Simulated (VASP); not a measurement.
# Al26N27 (a cell with a defect) in VASP: a series of runs

The runs below take Al26N27 (a cell with a defect) through single point, relaxation of the atoms, with PBE.

Everything below comes from runs of VASP 6.6.1. Logs are shortened: lines on timing, memory, paths and dates and some standing lists are left out, and cuts for length are marked.

### Step 1. The cell of the first run

The cell holds a defect, 53 atoms: a = 8.354 Å, b = 8.354 Å, c = 8.354 Å, α = 60.00°, β = 60.00°, γ = 60.00°.

### Step 2. Single point, PBE (atoms taken out, then relaxed in part)

Input file INCAR:

```
PREC = Accurate
ENCUT = 520
EDIFF = 1E-7
ISMEAR = -1
SIGMA = 0.01
LREAL = Auto
LASPH = T
NELM = 60
ALGO = Normal
ISIF = 2
LWAVE = F
LCHARG = T
GGA = PE
LELF = T
LVHAR = T
NELECT = 216.0
NBANDS = 138
```

Input file KPOINTS:

```
Automatic mesh
0
Gamma
  3 3 3
```

Input file POSCAR:

```
Al26N27
1.0
    0.0000000000      5.9070000000      5.9070000000
    5.9070000000      0.0000000000      5.9070000000
    5.9070000000      5.9070000000      0.0000000000
Al N
26 27
Direct
    0.0000000000      0.0000000000      0.3238289345
    0.0000000000      0.0000000000      0.6761710655
    0.0000000000      0.3238289345      0.0000000000
   -0.0014654322      0.3338218107      0.3338218107
    0.0000000000      0.3238289345      0.6761710655
    0.0000000000      0.6761710655      0.0000000000
    0.0000000000      0.6761710655      0.3238289345
    0.0014654322      0.6661781893      0.6661781893
    0.3238289345      0.0000000000      0.0000000000
    0.3338218107     -0.0014654322      0.3338218107
    0.3238289345      0.0000000000      0.6761710655
    0.3338218107      0.3338218107     -0.0014654322
    0.3338218107      0.3338218107      0.3338218107
    0.3327699162      0.3327699162      0.6672300838
    0.3238289345      0.6761710655      0.0000000000
    0.3327699162      0.6672300838      0.3327699162
    0.3327699162      0.6672300838      0.6672300838
    0.6761710655      0.0000000000      0.0000000000
    0.6761710655      0.0000000000      0.3238289345
    0.6661781893      0.0014654322      0.6661781893
    0.6761710655      0.3238289345      0.0000000000
    0.6672300838      0.3327699162      0.3327699162
    0.6672300838      0.3327699162      0.6672300838
    0.6661781893      0.6661781893      0.0014654322
    0.6672300838      0.6672300838      0.3327699162
    0.6661781893      0.6661781893      0.6661781893
    0.1671562021      0.1671562021      0.1671562021
    0.1671562021      0.1671562021      0.4985313938
    0.1738722614      0.1738722614      0.8261277386
    0.1671562021      0.4985313938      0.1671562021
    0.1655647188      0.5000000000      0.5000000000
    0.1655647188      0.5000000000      0.8344352812
    0.1738722614      0.8261277386      0.1738722614
    0.1655647188      0.8344352812      0.5000000000
    0.1738722614      0.8261277386      0.8261277386
    0.4985313938      0.1671562021      0.1671562021
    0.5000000000      0.1655647188      0.5000000000
    0.5000000000      0.1655647188      0.8344352812
    0.5000000000      0.5000000000      0.1655647188
    0.5000000000      0.5000000000      0.5000000000
    0.5000000000      0.5000000000      0.8344352812
    0.5000000000      0.8344352812      0.1655647188
    0.5000000000      0.8344352812      0.5000000000
    0.5014686062      0.8328437979      0.8328437979
    0.8261277386      0.1738722614      0.1738722614
    0.8344352812      0.1655647188      0.5000000000
    0.8261277386      0.1738722614      0.8261277386
    0.8344352812      0.5000000000      0.1655647188
    0.8344352812      0.5000000000      0.5000000000
    0.8328437979      0.5014686062      0.8328437979
    0.8261277386      0.8261277386      0.1738722614
    0.8328437979      0.8328437979      0.5014686062
    0.8328437979      0.8328437979      0.8328437979
```

Potentials or basis: VASP PAW PBE potentials, release 64 (Al, N).

The run is started by

```bash
$ cat potpaw_PBE.64/Al/POTCAR potpaw_PBE.64/N/POTCAR > POTCAR
$ mpirun -np 1 vasp_std > vasp.out
```

OUTCAR:

```text
PREC = Accurate
   ENCUT = 520
   EDIFF = 1E-7
   ISMEAR = -1
   LREAL = Auto
   LASPH = T
   NELM = 60
   ISIF = 2
   GGA = PE
   NELECT = 216.0

 ion  position               nearest neighbor table
   1  0.000  0.000  0.324-  33 1.92  45 1.92  52 1.98  27 1.98  46 2.02  34 2.02   9 2.71  19 2.71
                             3 2.71   7 2.71  16 2.78  22 2.78  10 2.83   4 2.83  20 2.83   8 2.83
   2  0.000  0.000  0.676-  35 1.92  47 1.92  28 1.98  53 1.98  34 2.02  46 2.02  11 2.71  18 2.71
                             5 2.71   6 2.71  17 2.78  23 2.78  20 2.83   8 2.83  10 2.83   4 2.83
   3  0.000  0.324  0.000-  29 1.92  45 1.92  50 1.98  27 1.98  48 2.02  32 2.02   9 2.71  21 2.71
                             1 2.71   5 2.71  14 2.78  22 2.78  12 2.83   4 2.83   8 2.83  24 2.83
   4  0.999  0.334  0.334-  46 1.96  48 1.96  49 1.96  27 1.97  30 1.97  28 1.97  22 2.78  23 2.78
                            25 2.78  10 2.80  12 2.80  13 2.80   1 2.83   3 2.83   2 2.83   6 2.83
   5  0.000  0.324  0.676-  29 1.92  47 1.92  28 1.98  50 1.98  49 2.02  31 2.02  11 2.71  21 2.71
                             2 2.71   3 2.71  14 2.78  23 2.78  13 2.83  26 2.83   4 2.83   8 2.83
   6  0.000  0.676  0.000-  35 1.92  51 1.92  30 1.98  53 1.98  32 2.02  48 2.02  15 2.71  18 2.71
                             2 2.71   7 2.71  17 2.78  25 2.78  24 2.83   8 2.83  12 2.83   4 2.83
   7  0.000  0.676  0.324-  33 1.92  51 1.92  30 1.98  52 1.98  31 2.02  49 2.02  15 2.71  19 2.71
                             1 2.71   6 2.71  16 2.78  25 2.78  13 2.83  26 2.83   4 2.83   8 2.83
   8  0.001  0.666  0.666-  32 1.96  34 1.96  31 1.96  53 1.97  52 1.97  50 1.97  17 2.78  16 2.78
                            14 2.78  20 2.80  24 2.80  26 2.80   2 2.83   6 2.83   3 2.83   1 2.83
   9  0.324  0.000  0.000-  29 1.92  33 1.92  44 1.98  27 1.98  42 2.02  38 2.02  11 2.71  15 2.71
[... 48 lines left out ...]
  40  0.500  0.500  0.500-  14 1.98  16 1.98  17 1.98  22 1.98  23 1.98  25 1.98
  41  0.500  0.500  0.834-  26 1.96  12 1.96  23 1.98  17 1.98  15 2.02  21 2.02
  42  0.500  0.834  0.166-  10 1.96  24 1.96  16 1.98  25 1.98   9 2.02  18 2.02
  43  0.500  0.834  0.500-  26 1.96  10 1.96  25 1.98  17 1.98  11 2.02  19 2.02
  44  0.501  0.833  0.833-  26 1.97  24 1.97  20 1.97  15 1.98  11 1.98   9 1.98
  45  0.826  0.174  0.174-  22 1.88   3 1.92  19 1.92  21 1.92   1 1.92
  46  0.834  0.166  0.500-   4 1.96  20 1.96  22 1.98  23 1.98   1 2.02   2 2.02
  47  0.826  0.174  0.826-  23 1.88   5 1.92  18 1.92  21 1.92   2 1.92
  48  0.834  0.500  0.166-   4 1.96  24 1.96  22 1.98  25 1.98   6 2.02   3 2.02
  49  0.834  0.500  0.500-  26 1.96   4 1.96  25 1.98  23 1.98   7 2.02   5 2.02
  50  0.833  0.501  0.833-  26 1.97  24 1.97   8 1.97   5 1.98  21 1.98   3 1.98
  51  0.826  0.826  0.174-  25 1.88   7 1.92  18 1.92  19 1.92   6 1.92
  52  0.833  0.833  0.501-  26 1.97  20 1.97   8 1.97   7 1.98  19 1.98   1 1.98
  53  0.833  0.833  0.833-   8 1.97  20 1.97  24 1.97  18 1.98   6 1.98   2 1.98

  LATTYP: Found a face centered cubic cell.
 ALAT       =    11.8140000000

  Lattice vectors:

 A1 = (   0.0000000000,   5.9070000000,   5.9070000000)
 A2 = (   5.9070000000,   0.0000000000,   5.9070000000)
 A3 = (   5.9070000000,   5.9070000000,   0.0000000000)

Analysis of symmetry for initial positions (statically):
=====================================================================
 Subroutine PRICEL returns:
 Original cell was already a primitive cell.

 Routine SETGRP: Setting up the symmetry group for a
 face centered cubic supercell.

 Subroutine GETGRP returns: Found 48 space group operations
 (whereof 48 operations were pure point group operations)
 out of a pool of 48 trial point group operations.

The static configuration has the point symmetry O_h .

Analysis of symmetry for dynamics (positions and initial velocities):
=====================================================================
 Subroutine PRICEL returns:
 Original cell was already a primitive cell.

 Routine SETGRP: Setting up the symmetry group for a
 face centered cubic supercell.

 Subroutine GETGRP returns: Found 48 space group operations
 (whereof 48 operations were pure point group operations)
 out of a pool of 48 trial point group operations.

The dynamic configuration has the point symmetry O_h .

 Subroutine INISYM returns: Found 48 space group operations
 (whereof 48 operations are pure point group operations),
 and found     1 'primitive' translations

----------------------------------------------------------------------------------------

                                     Primitive cell

  volume of cell :     412.2218
[... 126 lines left out ...]
 generate k-points for:    3    3    3

 Generating k-lattice:

  Cartesian coordinates                     Fractional coordinates (reciprocal lattice)
    -0.028215112  0.028215112  0.028215112     0.333333333  0.000000000  0.000000000
     0.028215112 -0.028215112  0.028215112     0.000000000  0.333333333  0.000000000
     0.028215112  0.028215112 -0.028215112     0.000000000  0.000000000  0.333333333

  Length of vectors
     0.048870008  0.048870008  0.048870008

  Shift w.r.t. Gamma in fractional coordinates (k-lattice)
     0.000000000  0.000000000  0.000000000

 Subroutine IBZKPT returns following result:
 ===========================================

 Found      4 irreducible k-points:

 Following reciprocal coordinates:
            Coordinates               Weight
  0.000000  0.000000  0.000000      1.000000
  0.333333  0.000000  0.000000      8.000000
  0.333333  0.333333  0.000000      6.000000
 -0.333333  0.333333  0.000000     12.000000
   k-points           NKPTS =      4   k-points in BZ     NKDIM =      4   number of bands    NBANDS=    138
   number of dos      NEDOS =    301   number of ions     NIONS =     53
   total plane-waves  NPLWV = 262144
   dimension x,y,z NGX =    64 NGY =   64 NGZ =   64
   dimension x,y,z NGXF=   128 NGYF=  128 NGZF=  128
   ions per type =              26  27
   NGX,Y,Z   is equivalent  to a cutoff of  12.74, 12.74, 12.74 a.u.
   NGXF,Y,Z  is equivalent  to a cutoff of  25.47, 25.47, 25.47 a.u.
 SYSTEM =  unknown system
   PREC   = accura    normal or accurate (medium, high low for compatibility)
   ISTART =      0    job   : 0-new  1-cont  2-samecut
   ICHARG =      2    charge: 1-file 2-atom 10-const
   ISPIN  =      1    spin polarized calculation?
   LNONCOLLINEAR =      F non collinear calculations
   LSORBIT =      F    spin-orbit coupling
   LASPH  =      T    aspherical Exc in radial PAW
   ENCUT  =  520.0 eV  38.22 Ry    6.18 a.u.  15.53 15.53 15.53*2*pi/ulx,y,z
   NELM   =     60;   NELMIN=  2; NELMDL= -5     # of ELM steps
   EDIFF  = 0.1E-06   stopping-criterion for ELM
   LREAL  =      T    real-space projection
   EDIFFG = 0.1E-05   stopping-criterion for IOM
   NSW    =      0    number of steps for IOM
   IBRION =     -1    ionic relax: 0-MD 1-quasi-New 2-CG
   NFREE  =      0    steps in history (QN), initial steepest desc. (CG)
   ISIF   =      2    stress and relaxation
   ISYM   =      2    0-nonsym 1-usesym 2-fastsym
   POTIM  = 0.5000    time-step for ionic-motion
   TEBEG  =    0.0;   TEEND  =   0.0 temperature during run
   PSTRESS=    0.0 pullay stress
   NELECT =     216.0000    total number of electrons
   NUPDOWN=      -1.0000    fix difference up-down
   EMIN   =  10.00;   EMAX   =-10.00  energy-range for DOS
   EFERMI =   0.00;   METHOD = LEGACY
   ISMEAR =    -1;   SIGMA  =   0.01  broadening in eV -4-tet -1-fermi 0-gaus
   EFERMI_NEDOS =   21; number of points for ismear=-14 and -15
   IALGO  =     38    algorithm
   IMIX   =      4    mixing-type and parameters
     AMIX     =   0.40;   BMIX     =  1.00
     AMIX_MAG =   1.60;   BMIX_MAG =  1.00
  volume/ion in A,a.u.               =       7.78        52.49
  Fermi-wavevector in a.u.,A,eV,Ry     =   1.319823  2.494104 23.700443  1.741933
  Thomas-Fermi vector in A             =   2.449694
   LORBIT       =      0    0 simple, 1 ext, 2 COOP (PROOUT), +10 PAW based schemes
   GGA     = PE    functional components
   LHFCALC =     F    Hartree Fock is set to
   AEXX    =    0.0000 exact exchange contribution
   IVDW    =     0    specifies the selected vdW correction
   LEPSILON=     F    determine dielectric tensor
   LRPA    =     F    only Hartree local field effects (RPA)
 non-spin polarized calculation
  energy-cutoff  :      520.00
  volume of cell :      412.22
 maximum number of plane-waves:     11146
 NGX is ok and might be reduce to    64

 number of electron     216.0000015 magnetization

 Free energy of the ion-electron system (eV)
  ---------------------------------------------------
  ext. energy  EPLUGINS =         0.00000000
  ---------------------------------------------------
  free energy    TOTEN  =      -346.45819617 eV

  energy without entropy =     -346.45819617  energy(sigma->0) =     -346.45819617

 E-fermi :  11.0935     XC(G=0): -12.5926

 val. band max:       10.7838877789   @ k =   0.0000   0.0000   0.0000
 cond. band min:      16.0106689951   @ k =   0.3333   0.3333   0.0000
 fundamental gap:      5.2267812162
 Fermi energy:        11.0935392568

 k-point     1 :       0.0000    0.0000    0.0000
  band No.  band energies     occupation
      1      -7.6723      2.00000
      2      -5.6675      2.00000
      3      -5.5024      2.00000
      4      -5.5024      2.00000
      5      -5.5024      2.00000
      6      -5.3822      2.00000
[... 481 lines left out ...]
    119      18.3612      0.00000
    120      18.4276      0.00000
 [bands above 120 left out]

------------------------ aborting loop because EDIFF is reached ----------------------------------------

  FORCE on cell =-STRESS in cart. coord.  units (eV):
  Direction    XX          YY          ZZ          XY          YZ          ZX
  --------------------------------------------------------------------------------------
  -------------------------------------------------------------------------------------
  Total      114.9765067    114.9765067    114.9765067      0.0000000      0.0000000      0.0000000
  in kB      446.8778032    446.8778032    446.8778032      0.0000000      0.0000000      0.0000000
  external PRESSURE =     446.8778032 kB  Pullay stress =       0.0000000 kB

 VOLUME and BASIS-vectors are now :
 -----------------------------------------------------------------------------
  energy-cutoff  :      520.00
  volume of cell :      412.22
      direct lattice vectors                 reciprocal lattice vectors
     0.000000000  5.907000000  5.907000000    -0.084645336  0.084645336  0.084645336
     5.907000000  0.000000000  5.907000000     0.084645336 -0.084645336  0.084645336
     5.907000000  5.907000000  0.000000000     0.084645336  0.084645336 -0.084645336

 POSITION                                       TOTAL-FORCE (eV/Angst)
 -----------------------------------------------------------------------------------
      1.91286      1.91286      0.00000        -0.002395     -0.002395      0.000000
      3.99414      3.99414      0.00000         0.002395      0.002395      0.000000
      1.91286      0.00000      1.91286        -0.002395     -0.000000     -0.002395
      3.94377      7.87023      7.87023        -0.001903      0.001903      0.001903
      5.90700      3.99414      1.91286         0.000000      0.002395     -0.002395
      3.99414      0.00000      3.99414         0.002395     -0.000000      0.002395
[... 45 lines left out ...]
      7.88178      7.88178      9.83922         0.001869      0.001869     -0.001869
      9.83922      9.83922      9.83922        -0.001869     -0.001869     -0.001869
 -----------------------------------------------------------------------------------
    total drift:                                0.000000      0.000000     -0.000000

  FREE ENERGIE OF THE ION-ELECTRON SYSTEM (eV)
  ---------------------------------------------------
  free  energy   TOTEN  =      -346.4581961696 eV

  energy  without entropy=     -346.4581961696  energy(sigma->0) =     -346.45819617
```

Wall time 9.2 min (1 thread of Intel Xeon Platinum 8559C (Emerald Rapids), shared host); peak memory 0.61 GiB.

Results:

| Quantity | Value |
| --- | --- |
| Free energy | -346.4582 eV |
| Largest force | 0.018 eV/Å |

Forces in eV/Å, atoms in the order of the input:
```
Al  -0.002 -0.002  0.000
Al   0.002  0.002  0.000
Al  -0.002  0.000 -0.002
Al  -0.002  0.002  0.002
Al   0.000  0.002 -0.002
Al   0.002  0.000  0.002
Al   0.000 -0.002  0.002
Al   0.002 -0.002 -0.002
Al   0.000 -0.002 -0.002
Al   0.002 -0.002  0.002
Al   0.002  0.000 -0.002
Al   0.002  0.002 -0.002
Al  -0.002 -0.002 -0.002
Al   0.000  0.000  0.009
Al   0.002 -0.002  0.000
Al   0.000  0.009  0.000
Al  -0.009  0.000  0.000
Al   0.000  0.002  0.002
Al  -0.002  0.000  0.002
Al  -0.002  0.002 -0.002
Al  -0.002  0.002  0.000
Al   0.009  0.000  0.000
Al   0.000 -0.009  0.000
Al  -0.002 -0.002  0.002
Al   0.000  0.000 -0.009
Al   0.002  0.002  0.002
N    0.002  0.002  0.002
N   -0.002 -0.002  0.002
N    0.000  0.000  0.018
N   -0.002  0.002 -0.002
N    0.000  0.001  0.001
N   -0.001  0.000  0.001
N    0.000  0.018  0.000
N   -0.001  0.001  0.000
N   -0.018  0.000  0.000
N    0.002 -0.002 -0.002
N    0.001  0.000  0.001
N    0.000 -0.001  0.001
N    0.001  0.001  0.000
N    0.000  0.000  0.000
N   -0.001 -0.001  0.000
N    0.000  0.001 -0.001
N   -0.001  0.000 -0.001
N   -0.002  0.002  0.002
N    0.018  0.000  0.000
N    0.001 -0.001  0.000
N    0.000 -0.018  0.000
N    0.001  0.000 -0.001
N    0.000 -0.001 -0.001
N    0.002 -0.002  0.002
N    0.000  0.000 -0.018
N    0.002  0.002 -0.002
N   -0.002 -0.002 -0.002
```

Levels at points of the mesh, in eV from the Fermi level:
| k point | band 105 | band 106 | band 107 | band 108 | band 109 | band 110 | band 111 | band 112 |
| --- | --- | --- | --- | --- | --- | --- | --- | --- |
| (0.00, 0.00, 0.00) | -0.52 | -0.31 | -0.31 | -0.31 | 5.61 | 5.61 | 5.68 | 5.94 |

Caveat: the cell carries a net charge on a neutralising background, which shifts energy and pressure; the cell differs from its parent crystal (atoms taken out, then relaxed in part); the cell is charged against a uniform background, so pressure and absolute levels hang on convention.

[end of part 1 of 2]
